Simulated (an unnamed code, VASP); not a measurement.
Two plane-wave programs on AlGaAs2

```
Al As Ga
1.0
     4.05527    0.00000    0.00000
     0.00000    4.05527    0.00000
     0.00000    0.00000    5.71837
Al As Ga
1 2 1
Direct
  0.00000 0.00000 0.00000
  0.00000 0.50000 0.24927
  0.50000 0.00000 0.75073
  0.50000 0.50000 0.50000
```

Alike in both runs: task single point; functional r2SCAN; k mesh 6 × 6 × 4; no spin polarisation.

|  | VASP | unnamed code |
| --- | --- | --- |
| version | VASP 6.6.1 | unnamed code |
| potentials or method | VASP PAW PBE potentials, release 64 (Al, As, Ga_d) | plane waves, PAW |
| plane-wave cutoff (eV) | 520 | 500 |
| occupations | gaussian, width 0.01 eV | fixed |
| valence electrons in the cell | 26 | 46 |

```tsv
	VASP	unnamed code	unnamed code less VASP
gap on the k mesh at the Fermi level (eV)	1.36	1.37	+0.013
pressure (GPa)	-2.0	-2.1	-0.01
rms of the force components (eV/Å)	0.008	0.001	-0.0066
```

VASP's potentials were made for PBE, not for r2SCAN. VASP's potentials hold 26 valence electrons a cell and the unnamed code's 46, so a difference there can come from the potentials and not from the codes.

How long it took:

|  | VASP | unnamed code |
| --- | --- | --- |
| wall time | not given | 16 s |
| run on | 1 core | 2 threads |
| processor | AMD EPYC 9R45 (Zen 5) | Arm Neoverse N1 |
| launch command | `mpirun -np 1 vasp_std > vasp.out` | `dft run input.yaml --threads 2 --pin off --max-ram 2764MiB --backend cpu --events-out ev --progress --plain --runs-dir out` |

Each run was timed once on a shared host, so it is rough. A time includes anything else that the run computed. The unnamed code was a development build. These times show the scale of the cost.
